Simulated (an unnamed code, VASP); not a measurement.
# One calculation of Si4Ge2Ir, two programs

```
Si Ge Ir
1.0
     3.90000    0.00000    0.00000
    -1.95000    3.37750    0.00000
     0.00000    0.00000   10.30000
Si Ge Ir
4 2 1
Direct
  0.33333 0.66667 0.08000
  0.33333 0.66667 0.31000
  0.66667 0.33333 0.92000
  0.66667 0.33333 0.69000
  0.00000 0.00000 0.38300
  0.00000 0.00000 0.61700
  0.00000 0.00000 0.00000
```

Alike in both runs: task relaxation of cell and atoms; functional PBE; k mesh 5 × 5 × 2; occupations gaussian, width 0.2 eV; no spin polarisation.

```csv
,VASP,unnamed code
version,VASP 6.6.1,unnamed code
potentials or method,"VASP PAW PBE potentials, release 64 (Si, Ge_d, Ir)","scalar-relativistic, plane waves, PAW"
plane-wave cutoff (eV),600,420
valence electrons in the cell,53,61
```

The unnamed code gave:

* gap on the k mesh at the Fermi level, each at its own relaxed structure (eV): none
* relaxed volume (Å³/atom): 20.38
* relaxed length of the cell vector where the two differ most in proportion (Å): 4.013

Task: Which values does VASP return?

Result: gap on the k mesh at the Fermi level, each at its own relaxed structure (eV): none; relaxed volume (Å³/atom): 20.45; relaxed length of the cell vector where the two differ most in proportion (Å): 4.028.

A gap of «none» marks a metal or a gap that the smearing closes. VASP's potentials hold 53 valence electrons a cell and the unnamed code's 61, so a difference there can come from the potentials and not from the codes.

The k mesh is coarse, so the values compare programs but aren't converged. Spin-orbit coupling is off throughout.

Run times:

- unnamed code: 31 s of wall time on 1 thread of an Intel Xeon Platinum 8259CL (Skylake/Cascade Lake), started by `dft run input.yaml --threads 1 --pin off --max-ram 2560MiB --backend cpu --events-out ev --progress --plain --runs-dir out`.

Each time is that of a single run on a host shared with other jobs, which can slow it. The unnamed code's time covers its whole relaxation, of 6 steps. The unnamed code was a development build. These times show the scale of the cost.
